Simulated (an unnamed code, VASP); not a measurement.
CsCl in VASP and in the unnamed code

```xyz
2
Lattice="4.1368 0.0000 0.0000 0.0000 4.1368 0.0000 0.0000 0.0000 4.1368" Properties=species:S:1:pos:R:3 pbc="T T T"
Cs    0.0000    0.0000    0.0000
Cl    2.0684    2.0684    2.0684
```

Alike in both runs: task single point; functional r2SCAN; k mesh 4 × 4 × 4; no spin polarisation.

```csv
,VASP,unnamed code
version,VASP 6.6.1,unnamed code
potentials or method,"VASP PAW PBE potentials, release 64 (Cs_sv, Cl)","plane waves, PAW"
plane-wave cutoff (eV),550,500
occupations,"gaussian, width 0.01 eV",fixed
valence electrons in the cell,16,16
```

```csv
,VASP,unnamed code,unnamed code less VASP
gap on the k mesh at the Fermi level (eV),5.91,5.91,+0.003
pressure (GPa),0.1,0.1,-0.04
```

VASP's potentials were made for PBE, not for r2SCAN.

Neither program's run includes spin-orbit coupling.

Time and hardware:

- unnamed code: 0.81 s of wall time on 4 threads of an Arm Neoverse V2, started by `dft run input.yaml --threads 4 --pin off --max-ram 5529MiB --backend cpu --events-out ev --progress --plain --runs-dir out`.

Each time is that of a single run on a host shared with other jobs, which can slow it. A time includes anything else that the run computed. The unnamed code was a development build.
